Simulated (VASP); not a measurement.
Wanted: the native input for a VASP 6.6.1 run.

- Task: single point
- Functional: PBE
- Potentials or basis: VASP PAW PBE potentials, release 64 (Co)
- Cutoff: 520 eV
- k mesh: 20 × 20 × 12
- Occupations: gaussian, width 0.05 eV
- Spin: no spin polarisation
- Dipole correction: no
- Further INCAR settings: ALGO = Normal; EDIFF = 1e-07; NBANDS = 16

The structure of Co lies in POSCAR:

```
Co
1.0
    2.4937131618      0.0000000000      0.0000000000
   -1.2468565809      2.1596189479      0.0000000000
    0.0000000000      0.0000000000      4.0300901758
Co
2
Direct
    0.3333333333      0.6666666667      0.2500000000
    0.6666666667      0.3333333333      0.7500000000
```

These files were run (other wordings do the same):

INCAR

```
ALGO = Normal
EDIFF = 1E-7
ENCUT = 520
GGA = PE
ISIF = 2
ISMEAR = 0
LASPH = True
LCHARG = False
LREAL = False
LWAVE = False
NBANDS = 16
NELM = 80
PREC = Accurate
SIGMA = 0.05
```

KPOINTS

```
k-points
0
Gamma
  20 20 12
```

Potentials or basis: VASP PAW PBE potentials, release 64 (Co).

Launch:

```console
$ cat potpaw_PBE.64/Co/POTCAR > POTCAR
$ mpirun -np 1 vasp_std > vasp.out
```

Results of the run:

```yaml
Pressure: -11.8 GPa
Band_gap_on_the_k_mesh: zero (band 9 reaches 10.48 eV, above the bottom of band 10 at 9.06 eV)
```

Caveat: the run has no spin polarisation.

It took 74 s on 1 thread of Intel Xeon 6975P-C (shared host), peak memory 0.2 GiB.
